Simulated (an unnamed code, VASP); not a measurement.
One calculation of Zr4Si3, two programs

```xyz
14
Lattice="-4.0204 4.0204 4.0204 4.0204 -4.0204 4.0204 4.0204 4.0204 -4.0204" Properties=species:S:1:pos:R:3 pbc="T T T"
Zr    1.4614    5.4818   -1.4614
Zr    3.4716    0.5488   -0.5488
Zr   -1.4614    1.4614    5.4818
Zr   -0.5488    3.4716    0.5488
Zr    0.5488    0.5488    0.5488
Zr    5.4818   -1.4614    1.4614
Zr    0.5488   -0.5488    3.4716
Zr    2.5590    2.5590    2.5590
Si    0.0000    2.0102    3.0153
Si    6.0306    1.0051    0.0000
Si    1.0051    0.0000    6.0306
Si    0.0000    6.0306    1.0051
Si    2.0102    3.0153    0.0000
Si    3.0153    0.0000    2.0102
```

Alike in both runs: functional PBE; k mesh 6 × 6 × 6; occupations gaussian, width 0.1 eV; no spin polarisation.

The unnamed code relaxed the structure, and its values are those at the end. VASP's run is a single point on that final structure, the one shown.

```csv
,VASP,unnamed code
version,VASP 6.6.1,unnamed code
potentials or method,"VASP PAW PBE potentials, release 64 (Zr_sv, Si)","scalar-relativistic, plane waves, PAW"
plane-wave cutoff (eV),500,420
valence electrons in the cell,120,120
```

|  | VASP | unnamed code | unnamed code less VASP |
| --- | --- | --- | --- |
| gap on the k mesh at the Fermi level (eV) | none | none | - |
| pressure (GPa) | 4.2 | 4.1 | -0.07 |

A gap of «none» marks a metal or a gap that the smearing closes. The functional is the same, so the differences come from potentials, cutoffs and numerics. The unnamed code's warnings: stress scf threshold loose.

How long it took:

- unnamed code: 62 s of wall time on 1 thread of an Intel Xeon Platinum 8488C (Sapphire Rapids), started by `dft run input.yaml --threads 1 --pin off --max-ram 2560MiB --backend cpu --events-out ev --progress --plain --runs-dir out`.

Each run was timed once on a shared host, so it is rough. The unnamed code's time covers its whole relaxation, of 3 steps. The unnamed code was a development build. These times show the scale of the cost.
